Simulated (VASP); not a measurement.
Input of a VASP 6.6.1 run:

The input INCAR:

```
SYSTEM = BeH2
ALGO     = Normal         ! electronic algorithm
EDIFF    = 1E-6           ! SCF threshold, eV
ENCUT    = 520            ! plane-wave cutoff, eV
GGA      = PE             ! functional
ISIF     = 2              ! what is computed and relaxed
ISMEAR   = 0              ! smearing method
LASPH    = .TRUE.         ! aspherical terms in the spheres
LCHARG   = .FALSE.        ! write CHGCAR
LREAL    = .FALSE.        ! projectors in reciprocal space
LWAVE    = .FALSE.        ! write WAVECAR
NBANDS   = 20             ! bands
NELM     = 100            ! most SCF steps
PREC     = Accurate       ! precision mode
SIGMA    = 0.02           ! smearing width, eV
```

Contents of KPOINTS:

```
k-points
0
G
  6 6 6
  0 0 0
```

POSCAR

```
BeH2
1.0
    5.1716197956      0.0000000000      0.0000000000
    0.0000000000      5.1716197956      0.0000000000
    0.0000000000      0.0000000000      4.0538779861
Be H
4 8
Direct
    0.3556842769      0.0019518205      0.7889907077
    0.6443157231      0.9980481795      0.2889907077
    0.9980481795      0.3556842769      0.0389907077
    0.0019518205      0.6443157231      0.5389907077
    0.5171034161      0.1280819688      0.5531929211
    0.4828965839      0.8719180312      0.0531929211
    0.2039422961      0.2149735771      0.8939757213
    0.2149735771      0.7960577039      0.6439757213
    0.7850264229      0.2039422961      0.1439757213
    0.7960577039      0.7850264229      0.3939757213
    0.8719180312      0.5171034161      0.8031929211
    0.1280819688      0.4828965839      0.3031929211
```

Potentials or basis: VASP PAW PBE potentials, release 64 (Be, H).

Command:

```sh
$ cat potpaw_PBE.64/Be/POTCAR potpaw_PBE.64/H/POTCAR > POTCAR
$ mpirun -np 1 vasp_std > vasp.out
```

Task: Estimate the band gap on the k mesh.

Result: 5.96 eV, indirect (least direct gap 6.67 eV).

Task: Estimate the largest force.

Result: 0.012 eV/Å.

Task: What does it give for the pressure?

Result: 0.0 GPa.

Stress tensor (GPa, compression positive):
```
-0.01  0.00  0.00
 0.00 -0.01  0.00
 0.00  0.00 -0.10
```

A k mesh can miss the band edges.

The PBE single point behind this (12 atoms in its input) took 2.4 min (wall time) on one MPI rank of AMD EPYC 7R13. The host was shared with other jobs, which can slow a run.
